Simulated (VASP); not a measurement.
# BN (I-4m2) in VASP: further runs

Runs on BN. Level: PBE. Tasks: single point, relaxation of the atoms.

Program: VASP 6.6.1. These are calculated values, not measurements. Logs are shortened: lines on timing, memory, paths and dates and some standing lists are left out, and cuts for length are marked.

### Step 1. The cell of the first run

Symmetry: I-4m2, No. 119, tetragonal system. The conventional cell has a = 2.588 Å, b = 2.588 Å, c = 3.608 Å, α = 90.00°, β = 90.00°, γ = 90.00°. B (site symmetry -4m2) has 4 N at 1.58 Å within 2.1 Å. Within 2.1 Å of N (site symmetry -4m2) lie 4 B at 1.58 Å.

### Step 2. Single point, PBE

Contents of INCAR:

```
PREC     = Accurate       # precision mode
ENCUT    = 600            # plane-wave cutoff, eV
EDIFF    = 1E-6           # SCF threshold, eV
ISMEAR   = 0              # smearing method
SIGMA    = 0.01           # smearing width, eV
LREAL    = F              # projectors in reciprocal space
LASPH    = T              # aspherical terms in the spheres
NELM     = 120            # most SCF steps
ALGO     = Normal         # electronic algorithm
ISIF     = 2              # what is computed and relaxed
LWAVE    = F              # write WAVECAR
LCHARG   = F              # write CHGCAR
GGA      = PE             # functional
NBANDS   = 11             # bands
GGA_COMPAT= F
```

Contents of KPOINTS:

```
regular mesh
0
Gamma
  10 10 10
```

Contents of POSCAR:

```
BN
1.0
    0.0000000000      1.8301631833      1.8042461794
    1.8301631833      0.0000000000      1.8042461794
    1.8301631833      1.8301631833      0.0000000000
B N
1 1
Direct
    0.0000000000      0.0000000000      0.0000000000
    0.2500000000      0.2500000000      0.2500000000
```

Potentials or basis: VASP PAW PBE potentials, release 64 (B, N).

The run is started by

```console
$ cat potpaw_PBE.64/B/POTCAR potpaw_PBE.64/N/POTCAR > POTCAR
$ mpirun -np 1 vasp_std > vasp.out
```

OUTCAR:

```text
PREC = Accurate
   ENCUT = 600
   EDIFF = 1E-6
   ISMEAR = 0
   LREAL = F
   LASPH = T
   NELM = 120
   ISIF = 2
   GGA = PE

 ion  position               nearest neighbor table
   1  0.000  0.000  0.000-   2 1.58   2 1.58   2 1.58   2 1.58
   2  0.250  0.250  0.250-   1 1.58   1 1.58   1 1.58   1 1.58

  LATTYP: Found a body centered tetragonal cell.
 ALAT       =     2.5882415952
 C/A-ratio  =     1.3941868354

  Lattice vectors:

 A1 = (   0.0000000000,  -1.8301631833,  -1.8042461794)
 A2 = (   0.0000000000,   1.8301631833,  -1.8042461794)
 A3 = (   1.8301631833,   0.0000000000,   1.8042461794)

Analysis of symmetry for initial positions (statically):
=====================================================================
 Subroutine PRICEL returns:
 Original cell was already a primitive cell.

 Routine SETGRP: Setting up the symmetry group for a
 body centered tetragonal supercell.

 Subroutine GETGRP returns: Found  8 space group operations
 (whereof  8 operations were pure point group operations)
 out of a pool of 16 trial point group operations.

The static configuration has the point symmetry D_2d.

Analysis of symmetry for dynamics (positions and initial velocities):
=====================================================================
 Subroutine PRICEL returns:
 Original cell was already a primitive cell.

 Routine SETGRP: Setting up the symmetry group for a
 body centered tetragonal supercell.

 Subroutine GETGRP returns: Found  8 space group operations
 (whereof  8 operations were pure point group operations)
 out of a pool of 16 trial point group operations.

The dynamic configuration has the point symmetry D_2d.

 Subroutine INISYM returns: Found  8 space group operations
 (whereof  8 operations are pure point group operations),
 and found     1 'primitive' translations

----------------------------------------------------------------------------------------

                                     Primitive cell

  volume of cell :      12.0866

  direct lattice vectors                    reciprocal lattice vectors
     0.000000000  1.830163183  1.804246179    -0.273199682  0.273199682  0.277124045
     1.830163183  0.000000000  1.804246179     0.273199682 -0.273199682  0.277124045
     1.830163183  1.830163183  0.000000000     0.273199682  0.273199682 -0.277124045

  length of vectors
     2.569980847  2.569980847  2.588241595     0.475472259  0.475472259  0.475472259

  position of ions in fractional coordinates (direct lattice)
     0.000000000  0.000000000  0.000000000
     0.250000000  0.250000000  0.250000000

  ion indices of the primitive-cell ions
   primitive index   ion index
                 1           1
                 2           2

----------------------------------------------------------------------------------------

 KPOINTS: regular mesh

Automatic generation of k-mesh.
 Grid dimensions read from file:
 generate k-points for:   10   10   10

 Generating k-lattice:

  Cartesian coordinates                     Fractional coordinates (reciprocal lattice)
    -0.027319968  0.027319968  0.027712405     0.100000000  0.000000000  0.000000000
     0.027319968 -0.027319968  0.027712405     0.000000000  0.100000000  0.000000000
     0.027319968  0.027319968 -0.027712405     0.000000000  0.000000000  0.100000000

  Length of vectors
     0.047547226  0.047547226  0.047547226

  Shift w.r.t. Gamma in fractional coordinates (k-lattice)
     0.000000000  0.000000000  0.000000000

 Subroutine IBZKPT returns following result:
 ===========================================

 Found    102 irreducible k-points:

 Following reciprocal coordinates:
            Coordinates               Weight
  0.000000  0.000000  0.000000      1.000000
  0.100000 -0.000000  0.000000      8.000000
  0.200000 -0.000000  0.000000      8.000000
  0.300000 -0.000000  0.000000      8.000000
  0.400000 -0.000000  0.000000      8.000000
  0.500000 -0.000000  0.000000      4.000000
[... 16 lines left out ...]
  0.300000  0.300000  0.000000      2.000000
  0.400000  0.300000  0.000000      8.000000
 [... further k-points ...]
   k-points           NKPTS =    102   k-points in BZ     NKDIM =    102   number of bands    NBANDS=     11
   number of dos      NEDOS =    301   number of ions     NIONS =      2
   total plane-waves  NPLWV =  13824
   dimension x,y,z NGX =    24 NGY =   24 NGZ =   24
   dimension x,y,z NGXF=    48 NGYF=   48 NGZF=   48
   ions per type =               1   1
   NGX,Y,Z   is equivalent  to a cutoff of  15.53, 15.53, 15.42 a.u.
   NGXF,Y,Z  is equivalent  to a cutoff of  31.05, 31.05, 30.83 a.u.
 SYSTEM =  unknown system
   PREC   = accura    normal or accurate (medium, high low for compatibility)
   ISTART =      0    job   : 0-new  1-cont  2-samecut
   ICHARG =      2    charge: 1-file 2-atom 10-const
   ISPIN  =      1    spin polarized calculation?
   LNONCOLLINEAR =      F non collinear calculations
   LSORBIT =      F    spin-orbit coupling
   LASPH  =      T    aspherical Exc in radial PAW
   ENCUT  =  600.0 eV  44.10 Ry    6.64 a.u.   5.13  5.13  5.17*2*pi/ulx,y,z
   NELM   =    120;   NELMIN=  2; NELMDL= -5     # of ELM steps
   EDIFF  = 0.1E-05   stopping-criterion for ELM
   LREAL  =      F    real-space projection
   EDIFFG = 0.1E-04   stopping-criterion for IOM
   NSW    =      0    number of steps for IOM
   IBRION =     -1    ionic relax: 0-MD 1-quasi-New 2-CG
   NFREE  =      0    steps in history (QN), initial steepest desc. (CG)
   ISIF   =      2    stress and relaxation
   ISYM   =      2    0-nonsym 1-usesym 2-fastsym
   POTIM  = 0.5000    time-step for ionic-motion
   TEBEG  =    0.0;   TEEND  =   0.0 temperature during run
   PSTRESS=    0.0 pullay stress
   NELECT =       8.0000    total number of electrons
   NUPDOWN=      -1.0000    fix difference up-down
   EMIN   =  10.00;   EMAX   =-10.00  energy-range for DOS
   EFERMI =   0.00;   METHOD = LEGACY
   ISMEAR =     0;   SIGMA  =   0.01  broadening in eV -4-tet -1-fermi 0-gaus
   EFERMI_NEDOS =   21; number of points for ismear=-14 and -15
   IALGO  =     38    algorithm
   IMIX   =      4    mixing-type and parameters
     AMIX     =   0.40;   BMIX     =  1.00
     AMIX_MAG =   1.60;   BMIX_MAG =  1.00
  volume/ion in A,a.u.               =       6.04        40.78
  Fermi-wavevector in a.u.,A,eV,Ry     =   1.426712  2.696095 27.694761  2.035508
  Thomas-Fermi vector in A             =   2.546960
   LORBIT       =      0    0 simple, 1 ext, 2 COOP (PROOUT), +10 PAW based schemes
   GGA     = PE    functional components
   LHFCALC =     F    Hartree Fock is set to
   AEXX    =    0.0000 exact exchange contribution
   IVDW    =     0    specifies the selected vdW correction
   LEPSILON=     F    determine dielectric tensor
   LRPA    =     F    only Hartree local field effects (RPA)
 non-spin polarized calculation
 Gauss-broadening in eV      SIGMA  =   0.01
  energy-cutoff  :      600.00
  volume of cell :       12.09
 maximum number of plane-waves:       416
 NGX is ok and might be reduce to    24

 number of electron       8.0000000 magnetization

 Free energy of the ion-electron system (eV)
  ---------------------------------------------------
  ext. energy  EPLUGINS =         0.00000000
  ---------------------------------------------------
  free energy    TOTEN  =       -17.44891865 eV

  energy without entropy =      -17.44891865  energy(sigma->0) =      -17.44891865

 E-fermi :   7.2827     XC(G=0): -12.7086

 val. band max:        7.2112096309   @ k =   0.0000   0.0000   0.0000
 cond. band min:      11.3972632125   @ k =   0.5000   0.5000   0.0000
 fundamental gap:      4.1860535816
 Fermi energy:         7.2826503575

 k-point     1 :       0.0000    0.0000    0.0000
  band No.  band energies     occupation
      1     -12.8494      2.00000
      2       7.0758      2.00000
      3       7.0758      2.00000
      4       7.2112      2.00000
      5      15.7652      0.00000
      6      15.8659      0.00000
      7      15.8659      0.00000
      8      17.0959      0.00000
      9      31.4426      0.00000
     10      34.2480      0.00000
     11      34.9348      0.00000

 k-point     2 :       0.1000   -0.0000    0.0000
  band No.  band energies     occupation
      1     -12.6108      2.00000
      2       5.8678      2.00000
      3       6.8208      2.00000
      4       6.9289      2.00000
      5      16.0179      0.00000
      6      16.2147      0.00000
      7      16.2361      0.00000
      8      17.9186      0.00000
      9      31.2078      0.00000
     10      31.8084      0.00000
     11      32.2716      0.00000

 k-point     3 :       0.2000   -0.0000    0.0000
  band No.  band energies     occupation
      1     -11.9093      2.00000
      2       3.1998      2.00000
      3       6.2463      2.00000
      4       6.3862      2.00000
      5      16.3426      0.00000
      6      16.9926      0.00000
      7      16.9978      0.00000
      8      19.6079      0.00000
      9      30.4415      0.00000
     10      30.4857      0.00000
     11      30.8536      0.00000
[... 267 lines left out ...]
 k-point    23 :       0.3000    0.3000    0.0000
  band No.  band energies     occupation
      1     -10.0833      2.00000
      2       2.0692      2.00000
      3       3.4426      2.00000
      4       3.4426      2.00000
      5      13.0815      0.00000
      6      17.6126      0.00000
      7      21.5996      0.00000
      8      21.5996      0.00000
      9      25.7745      0.00000
     10      34.1153      0.00000
     11      38.3606      0.00000

 k-point    24 :       0.4000    0.3000    0.0000
  band No.  band energies     occupation
      1      -9.0911      2.00000
      2       0.5016      2.00000
      3       2.6785      2.00000
      4       3.0316      2.00000
      5      13.0232      0.00000
      6      17.4279      0.00000
      7      22.3335      0.00000
      8      22.4160      0.00000
      9      26.6604      0.00000
     10      33.8173      0.00000
     11      38.3902      0.00000

 [... further k-points ...]

------------------------ aborting loop because EDIFF is reached ----------------------------------------

  FORCE on cell =-STRESS in cart. coord.  units (eV):
  Direction    XX          YY          ZZ          XY          YZ          ZX
  --------------------------------------------------------------------------------------
  -------------------------------------------------------------------------------------
  Total       -0.6285602     -0.6285602      0.0064183      0.0000000     -0.0000000      0.0000000
  in kB      -83.3205347    -83.3205347      0.8508004      0.0000000     -0.0000000      0.0000000
  external PRESSURE =     -55.2634230 kB  Pullay stress =       0.0000000 kB

 VOLUME and BASIS-vectors are now :
 -----------------------------------------------------------------------------
  energy-cutoff  :      600.00
  volume of cell :       12.09
      direct lattice vectors                 reciprocal lattice vectors
     0.000000000  1.830163183  1.804246179    -0.273199682  0.273199682  0.277124045
     1.830163183  0.000000000  1.804246179     0.273199682 -0.273199682  0.277124045
     1.830163183  1.830163183  0.000000000     0.273199682  0.273199682 -0.277124045

 POSITION                                       TOTAL-FORCE (eV/Angst)
 -----------------------------------------------------------------------------------
      0.00000      0.00000      0.00000        -0.000000     -0.000000     -0.000000
      0.91508      0.91508      0.90212         0.000000      0.000000      0.000000
 -----------------------------------------------------------------------------------
    total drift:                                0.000000      0.000000      0.000000

  FREE ENERGIE OF THE ION-ELECTRON SYSTEM (eV)
  ---------------------------------------------------
  free  energy   TOTEN  =       -17.4489186503 eV

  energy  without entropy=      -17.4489186503  energy(sigma->0) =      -17.44891865
```

Wall time 14 s (1 thread of AMD EPYC 7R13 (Zen 3), shared host); peak memory 0.11 GiB.

Results:

```
Free energy            : -17.4489 eV
Pressure               : -5.5 GPa
Band gap on the k mesh : 4.19 eV (least direct gap 8.55 eV)
```

Levels at points of the mesh, in eV from the valence-band top:
| k point | band 1 | band 2 | band 3 | band 4 | band 5 | band 6 | band 7 | band 8 | band 9 |
| --- | --- | --- | --- | --- | --- | --- | --- | --- | --- |
| (0.00, 0.00, 0.00) | -20.06 | -0.14 | -0.14 | 0.00 | 8.55 | 8.65 | 8.65 | 9.88 | 24.23 |
| (0.50, 0.00, 0.00) | -15.95 | -10.57 | -2.09 | -1.88 | 9.69 | 10.41 | 10.63 | 14.93 | 23.03 |
| (0.50, 0.50, 0.00) | -14.51 | -8.72 | -5.01 | -5.01 | 4.19 | 8.79 | 17.50 | 17.50 | 20.49 |
| (0.50, 0.00, 0.50) | -14.67 | -8.93 | -4.82 | -4.82 | 4.43 | 9.12 | 17.35 | 17.56 | 20.20 |

Caveat: the stress differs along the axes, from -8 to 0 GPa. A k mesh can miss the band edges.

### Step 3. Single point, PBE

Contents of INCAR:

```
SYSTEM = BN
ALGO = Normal ; EDIFF = 1E-6
ENCUT = 600 ; GGA = PE
GGA_COMPAT = .False. ; ISIF = 2
ISMEAR = 0 ; LASPH = .True.
LCHARG = .False. ; LREAL = .False.
LWAVE = .False. ; NBANDS = 11
NELM = 120 ; PREC = Accurate
SIGMA = 0.01
```

Contents of KPOINTS:

```
k-points
0
Gamma
  10 10 10
  0 0 0
```

POSCAR is that of step 2.

Potentials or basis: VASP PAW PBE potentials, release 64 (B, N).

The run is started by

```console
$ cat potpaw_PBE.64/B/POTCAR potpaw_PBE.64/N/POTCAR > POTCAR
$ mpirun -np 1 vasp_std > vasp.out
```

OUTCAR:

```text
SYSTEM = BN
   EDIFF = 1E-6
   ENCUT = 600
   GGA = PE
   ISIF = 2
   ISMEAR = 0
   LASPH = .True.
   LREAL = .False.
   NELM = 120
   PREC = Accurate

 ion  position               nearest neighbor table
   1  0.000  0.000  0.000-   2 1.58   2 1.58   2 1.58   2 1.58
   2  0.250  0.250  0.250-   1 1.58   1 1.58   1 1.58   1 1.58

  LATTYP: Found a body centered tetragonal cell.
 ALAT       =     2.5882415952
 C/A-ratio  =     1.3941868354

  Lattice vectors:

 A1 = (   0.0000000000,  -1.8301631833,  -1.8042461794)
 A2 = (   0.0000000000,   1.8301631833,  -1.8042461794)
 A3 = (   1.8301631833,   0.0000000000,   1.8042461794)

Analysis of symmetry for initial positions (statically):
=====================================================================
 Subroutine PRICEL returns:
 Original cell was already a primitive cell.

 Routine SETGRP: Setting up the symmetry group for a
 body centered tetragonal supercell.

 Subroutine GETGRP returns: Found  8 space group operations
 (whereof  8 operations were pure point group operations)
 out of a pool of 16 trial point group operations.

The static configuration has the point symmetry D_2d.
[... 172 lines left out ...]
      2       7.0758      2.00000
      3       7.0758      2.00000
      4       7.2112      2.00000
      5      15.7652      0.00000
      6      15.8659      0.00000
      7      15.8659      0.00000
      8      17.0959      0.00000
      9      31.4426      0.00000
     10      34.2480      0.00000
     11      34.9348      0.00000
[... 309 lines left out ...]
 k-point    24 :       0.4000    0.3000    0.0000
  band No.  band energies     occupation
      1      -9.0911      2.00000
      2       0.5016      2.00000
      3       2.6785      2.00000
      4       3.0316      2.00000
      5      13.0232      0.00000
      6      17.4279      0.00000
      7      22.3335      0.00000
      8      22.4160      0.00000
      9      26.6604      0.00000
     10      33.8173      0.00000
     11      38.3902      0.00000

 [... further k-points ...]

------------------------ aborting loop because EDIFF is reached ----------------------------------------

  FORCE on cell =-STRESS in cart. coord.  units (eV):
  Direction    XX          YY          ZZ          XY          YZ          ZX
  --------------------------------------------------------------------------------------
  -------------------------------------------------------------------------------------
  Total       -0.6285602     -0.6285602      0.0064183      0.0000000      0.0000000      0.0000000
  in kB      -83.3205347    -83.3205347      0.8508007      0.0000000      0.0000000      0.0000000
  external PRESSURE =     -55.2634229 kB  Pullay stress =       0.0000000 kB

 VOLUME and BASIS-vectors are now :
 -----------------------------------------------------------------------------
  energy-cutoff  :      600.00
  volume of cell :       12.09
      direct lattice vectors                 reciprocal lattice vectors
     0.000000000  1.830163183  1.804246179    -0.273199682  0.273199682  0.277124045
     1.830163183  0.000000000  1.804246179     0.273199682 -0.273199682  0.277124045
     1.830163183  1.830163183  0.000000000     0.273199682  0.273199682 -0.277124045

 POSITION                                       TOTAL-FORCE (eV/Angst)
 -----------------------------------------------------------------------------------
      0.00000      0.00000      0.00000         0.000000      0.000000     -0.000000
      0.91508      0.91508      0.90212        -0.000000     -0.000000      0.000000
 -----------------------------------------------------------------------------------
    total drift:                                0.000000      0.000000      0.000000

  FREE ENERGIE OF THE ION-ELECTRON SYSTEM (eV)
  ---------------------------------------------------
  free  energy   TOTEN  =       -17.4489186504 eV

  energy  without entropy=      -17.4489186504  energy(sigma->0) =      -17.44891865
```

Wall time 13 s (1 thread of Intel Xeon (Emerald Rapids), shared host); peak memory 0.14 GiB.

Results:

```yaml
Free_energy: -17.4489 eV
Pressure: -5.5 GPa
Band_gap_on_the_k_mesh: 4.19 eV (least direct gap 8.55 eV)
```

Caveat: the stress differs along the axes, from -8 to 0 GPa. A k mesh can miss the band edges.

### Step 4. Relaxation of the atoms, PBE (strained cell)

Contents of INCAR:

```
SYSTEM = BN
ALGO = Normal
EDIFF = 1E-7
EDIFFG = -0.002
ENCUT = 520
GGA = PE
GGA_COMPAT = .False.
IBRION = 2
ISIF = 2
ISMEAR = 0
LASPH = .True.
LCHARG = .False.
LREAL = .False.
LWAVE = .False.
NELM = 120
NELMIN = 4
NSW = 60
PREC = Accurate
SIGMA = 0.02
```

KPOINTS is that of step 3.

Contents of POSCAR:

```
BN
1.0
    0.0000000000      1.8301631833      1.8011704992
    1.8301631833      0.0000000000      1.8011704992
    1.8301631833      1.8301631833      0.0000000000
B N
1 1
Direct
    0.0000000000      0.0000000000      0.0000000000
    0.2500000000      0.2500000000      0.2500000000
```

The run is started by

```console
$ cat potpaw_PBE.64/B/POTCAR potpaw_PBE.64/N/POTCAR > POTCAR
$ mpirun -np 1 vasp_std > vasp.out
```

Wall time 10 s (1 thread of Intel Xeon (Emerald Rapids), shared host); peak memory 0.12 GiB.

The run converged. Its results:

```
Free energy             : -17.4452 eV
Pressure after relaxing : -4.7 GPa
Band gap on the k mesh  : 4.16 eV (least direct gap 8.54 eV)
```

Stress tensor (GPa, compression positive):
```
-7.80  0.00  0.00
 0.00 -7.80  0.00
 0.00  0.00  1.62
```

Final structure:
```cif
data_structure
_symmetry_space_group_name_H-M 'P 1'
_symmetry_Int_Tables_number 1
_cell_length_a 2.5678
_cell_length_b 2.5678
_cell_length_c 2.5882
_cell_angle_alpha 59.737
_cell_angle_beta 59.737
_cell_angle_gamma 60.527
_cell_volume 12.07
loop_
_atom_site_label
_atom_site_type_symbol
_atom_site_fract_x
_atom_site_fract_y
_atom_site_fract_z
_atom_site_occupancy
B1 B 0.00000 0.00000 0.00000 1
N1 N 0.25000 0.25000 0.25000 1
```

Levels at points of the mesh, in eV from the valence-band top:
```
           k point  band 1  band 2  band 3  band 4  band 5  band 6  band 7  band 8
(0.00, 0.00, 0.00)  -20.09   -0.15   -0.15    0.00    8.54    8.66    8.66    9.90
(0.50, 0.00, 0.00)  -15.97  -10.60   -2.12   -1.88    9.68   10.40   10.65   14.94
(0.50, 0.50, 0.00)  -14.52   -8.72   -5.04   -5.04    4.16    8.76   17.51   17.51
(0.50, 0.00, 0.50)  -14.70   -8.95   -4.83   -4.83    4.43    9.13   17.35   17.58
```

Caveat: the cell differs from its parent crystal (strained cell). A k mesh can miss the band edges.
